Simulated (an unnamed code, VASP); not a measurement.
**One calculation of C, two programs**

File INCAR:

```
ALGO = Normal
EDIFF = 1E-7
ENCUT = 520
GGA = CA
ISIF = 2
ISMEAR = 0
LASPH = True
LCHARG = False
LREAL = False
LWAVE = False
NBANDS = 36
NELM = 80
PREC = Accurate
SIGMA = 0.05
```

KPOINTS

```
k-points
0
Gamma
  12 12 2
```

Contents of POSCAR:

```
C
1.0
    2.6666000000      0.0000000000      0.0000000000
   -1.3333000000      2.3093433417      0.0000000000
    0.0000000000      0.0000000000     12.9064000000
C
12
Direct
    0.0000000000      0.0000000000      0.1868599868
    0.0000000000      0.0000000000      0.6868599868
    0.0000000000      0.0000000000      0.3131400132
    0.0000000000      0.0000000000      0.8131400132
    0.3333333333      0.6666666667      0.5207718743
    0.6666666667      0.3333333333      0.0207718743
    0.3333333333      0.6666666667      0.9792281257
    0.6666666667      0.3333333333      0.4792281257
    0.3333333333      0.6666666667      0.6450609412
    0.6666666667      0.3333333333      0.1450609412
    0.3333333333      0.6666666667      0.8549390588
    0.6666666667      0.3333333333      0.3549390588
```

Input for the unnamed code:

```yaml
crystal:
  lattice:
    - [2.6666, 0.0, 0.0]
    - [-1.3333, 2.3093433417, 0.0]
    - [0.0, 0.0, 12.9064]
  atoms:
    - { symbol: C, position: [0.0, 0.0, 0.1868599868] }
    - { symbol: C, position: [0.0, 0.0, 0.6868599868] }
    - { symbol: C, position: [0.0, 0.0, 0.3131400132] }
    - { symbol: C, position: [0.0, 0.0, 0.8131400132] }
    - { symbol: C, position: [0.3333333333, 0.6666666667, 0.5207718743] }
    - { symbol: C, position: [0.6666666667, 0.3333333333, 0.0207718743] }
    - { symbol: C, position: [0.3333333333, 0.6666666667, 0.9792281257] }
    - { symbol: C, position: [0.6666666667, 0.3333333333, 0.4792281257] }
    - { symbol: C, position: [0.3333333333, 0.6666666667, 0.6450609412] }
    - { symbol: C, position: [0.6666666667, 0.3333333333, 0.1450609412] }
    - { symbol: C, position: [0.3333333333, 0.6666666667, 0.8549390588] }
    - { symbol: C, position: [0.6666666667, 0.3333333333, 0.3549390588] }
basis:
  ecutwfc: 520.0
kpoints:
  mp_grid: { grid: [12, 12, 2] }
hamiltonian:
  xc: lda
  pseudopotentials: { kind: paw, paw: { folder: soft_1 } }
scf:
  occupations: { method: gaussian, width: 0.05 }
output:
  forces: true
  stress: true
  eigenvalues: true
  write_density: true
  write_potential: true
  elf: true
  volumetric_format: npy
```

Alike in both runs: task single point; functional LDA; k mesh 12 × 12 × 2; occupations gaussian, width 0.05 eV; no spin polarisation.

|  | VASP | unnamed code |
| --- | --- | --- |
| version | VASP 6.6.1 | unnamed code |
| potentials or method | VASP PAW LDA potentials, release 64 (C), cutoff 520 eV | scalar-relativistic, plane waves, PAW |
| valence electrons in the cell | 48 | 48 |

```csv
,VASP,unnamed code,unnamed code less VASP
gap on the k mesh at the Fermi level (eV),3.88,3.88,+0.009
least direct gap on the mesh (eV),4.77,4.77,+0.002
rms of the force components (eV/Å),0.031,0.033,+0.0019
```

LDA's correlation is that of Perdew and Zunger in VASP and of Perdew and Wang (1992) in the unnamed code. Atom by atom the forces differ by 0.002 eV/Å (rms over components).

How long it took:

- unnamed code: 11 s of wall time on 2 threads of an Arm Neoverse N1, started by `dft run input.yaml --threads 2 --pin off --max-ram 4096MiB --backend cpu --events-out ev --progress --plain --runs-dir out`.

Each time is that of a single run on a shared host, so it is rough. A run may also have computed things that aren't shown. The unnamed code was a development build.
